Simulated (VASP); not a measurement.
Input of a VASP 6.6.1 run:

The input INCAR:

```
PREC     = Accurate       # precision mode
ENCUT    = 400            # plane-wave cutoff, eV
EDIFF    = 1E-6           # SCF threshold, eV
ISMEAR   = 0              # smearing method
SIGMA    = 0.1            # smearing width, eV
LREAL    = F              # projectors in reciprocal space
LASPH    = T              # aspherical terms in the spheres
NELM     = 120            # most SCF steps
ALGO     = Normal         # electronic algorithm
ISIF     = 2              # what is computed and relaxed
LWAVE    = F              # write WAVECAR
LCHARG   = F              # write CHGCAR
LDIPOL   = T            
IDIPOL   = 3            
DIPOL    = 0.5 0.5 0.500
GGA      = PE             # functional
IVDW     = 12             # dispersion correction
NBANDS   = 18             # bands
GGA_COMPAT= F            
NELMDL   = -8
```

The input KPOINTS:

```
Automatic mesh
0
Gamma
  15 15 1
```

The input POSCAR:

```
PtS2
1.0
    3.4280000000      0.0000000000      0.0000000000
   -1.7140000000      2.9687350842      0.0000000000
    0.0000000000      0.0000000000     32.0000000000
Pt S
1 2
Direct
    0.0000000000      0.0000000000      0.5000000000
    0.3333333333      0.6666666667      0.5433281250
    0.3333333333      0.6666666667      0.4566718750
```

Potentials or basis: VASP PAW PBE potentials, release 64 (Pt, S).

The run is started by

```sh
$ cat potpaw_PBE.64/Pt/POTCAR potpaw_PBE.64/S/POTCAR > POTCAR
$ mpirun -np 1 vasp_std > vasp.out
```

(1) Estimate the dispersion energy per atom.

(2) What does it give for the band gap on the k mesh?

(3) Predict the largest force.

Results:

(1) -0.286 eV.

(2) zero (bands 11 and 12 overlap by 0.65 eV).

(3) 0.333 eV/Å.

Caveat: spin-orbit coupling is left out, which moves the levels of the heavy elements.

The PBE+D3(BJ) single point behind this (3 atoms in its input) needed 1.9 min of wall time on one MPI rank of Intel Xeon 8481C. The host was shared with other jobs, which can slow a run.
